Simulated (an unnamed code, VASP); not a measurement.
# Si2C in VASP and in the unnamed code

File INCAR:

```
  PREC = Accurate
  ENCUT = 600
  EDIFF = 1E-7
  ISMEAR = 0
  SIGMA = 0.1
  LREAL = False
  LASPH = True
  NELM = 100
  ALGO = Normal
  ISIF = 3
  LWAVE = False
  LCHARG = False
  GGA = PE
  IBRION = 2
  NSW = 90
  EDIFFG = -0.04
```

The input KPOINTS:

```
regular mesh
0
Gamma
  6 6 2
```

The input POSCAR:

```
Si2C
1.0
    2.7395066700      0.0000000000      0.0000000000
   -1.3697533300      2.3724823700      0.0000000000
    0.0000000000      0.0000000000     13.2953734200
Si C
4 2
Direct
    0.3333333300      0.6666666700      0.8333333300
    0.3333333300      0.6666666700      0.1666666700
    0.3333333300      0.6666666700      0.5000000000
    0.6666666700      0.3333333300      0.0000000000
    0.6666666700      0.3333333300      0.3333333300
    0.6666666700      0.3333333300      0.6666666700
```

Input for the unnamed code:

```yaml
crystal:
  lattice:
    - [2.73950667, 0.0, 0.0]
    - [-1.36975333, 2.37248237, 0.0]
    - [0.0, 0.0, 13.29537342]
  atoms:
    - { symbol: Si, position: [0.33333333, 0.66666667, 0.83333333] }
    - { symbol: Si, position: [0.33333333, 0.66666667, 0.16666667] }
    - { symbol: Si, position: [0.33333333, 0.66666667, 0.5] }
    - { symbol: Si, position: [0.66666667, 0.33333333, 0.0] }
    - { symbol: C, position: [0.66666667, 0.33333333, 0.33333333] }
    - { symbol: C, position: [0.66666667, 0.33333333, 0.66666667] }
basis:
  ecutwfc: 420
kpoints:
  mp_grid: { grid: [6, 6, 2] }
hamiltonian:
  xc: pbe
scf:
  occupations: { method: gaussian, width: 0.1 }
  lower_state_search: "off"
output:
  forces: true
  stress: true
  eigenvalues: true
relax:
  adjacent_minimum: "off"
  f_tol: 0.04
  max_steps: 70
  cell: { stress_tol: 0.4 }
```

Alike in both runs: task relaxation of cell and atoms; functional PBE; k mesh 6 × 6 × 2; occupations gaussian, width 0.1 eV; no spin polarisation.

|  | VASP | unnamed code |
| --- | --- | --- |
| version | VASP 6.6.1 | unnamed code |
| potentials or method | VASP PAW PBE potentials, release 64 (Si, C), cutoff 600 eV | scalar-relativistic, plane waves, PAW |
| valence electrons in the cell | 24 | 24 |

```csv
,VASP,unnamed code,unnamed code less VASP
"gap on the k mesh at the Fermi level, each at its own relaxed structure (eV)",none,none,-
relaxed volume (Å³/atom),12.08,12.10,+0.014
relaxed cell length with the largest relative difference (Å),2.990,2.992,+0.0011
```

A gap of «none» marks a metal or a gap that the smearing closes.

The k mesh is coarse, so the values compare programs but aren't converged. Noted on VASP's run: the volume moved by over 15 %.

Cost of the runs:

|  | VASP | unnamed code |
| --- | --- | --- |
| wall time | not given | 121 s |
| run on | 1 core | 1 thread |
| processor | Intel Xeon Platinum 8259CL (Skylake/Cascade Lake) | Intel Xeon at 2.5 GHz (Skylake/Cascade Lake) |
| launch command | `mpirun -np 1 vasp_std > vasp.out` | `dft run input.yaml --threads 1 --pin off --max-ram 2560MiB --backend cpu --events-out ev --progress --plain --runs-dir out` |

Each time is that of a single run on a host shared with other jobs, which can slow it. The unnamed code's time covers its whole relaxation, of 23 steps. The unnamed code was a development build. These times show the scale of the cost.
